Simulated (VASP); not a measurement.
Input of a VASP 6.6.1 run:

The input INCAR:

```
SYSTEM = Cs2BeSe2
  PREC = Accurate
  ENCUT = 520
  EDIFF = 1E-6
  ISMEAR = 0
  SIGMA = 0.1
  LREAL = .FALSE.
  LASPH = .TRUE.
  NELM = 100
  ALGO = Normal
  ISIF = 2
  LWAVE = .FALSE.
  LCHARG = .FALSE.
  GGA = PE
  NBANDS = 24
```

Contents of KPOINTS:

```
regular mesh
0
G
  3 3 4
  0 0 0
```

The input POSCAR:

```
Cs2BeSe2
1.0
    6.5362052400      0.0000000000      0.0000000000
   -3.2681026200      5.6605197800      0.0000000000
    0.0000000000      0.0000000000      5.3918905900
Cs Be Se
2 1 2
Direct
    0.3333333300      0.6666666700      0.0000000000
    0.6666666700      0.3333333300      0.0000000000
    0.0000000000      0.0000000000      0.5000000000
    0.3333333300      0.6666666700      0.5000000000
    0.6666666700      0.3333333300      0.5000000000
```

Potentials or basis: VASP PAW PBE potentials, release 64 (Cs_sv, Be, Se).

The run is started by

```bash
$ cat potpaw_PBE.64/Cs_sv/POTCAR potpaw_PBE.64/Be/POTCAR potpaw_PBE.64/Se/POTCAR > POTCAR
$ mpirun -np 1 vasp_std > vasp.out
```

Question: Estimate the band gap on the k mesh.

Answer: Zero (bands 16 and 17 overlap by 2.78 eV).

Question: Predict the pressure.

Answer: 8.0 GPa.

Stress tensor (GPa, compression positive):
```
 0.69  0.00  0.00
 0.00  0.69  0.00
 0.00  0.00 22.48
```

Caveat: the k points lie up to 0.37 Å⁻¹ apart, too coarse for converged energies and pressures of a metal; spin-orbit coupling is left out, which moves the levels of the heavy elements.

Time and hardware: the PBE single point behind this (5 atoms in its input) needed 30 s (wall time) on one MPI rank of Intel Xeon 6975P-C (Granite Rapids). The host was shared with other jobs, which can slow a run.
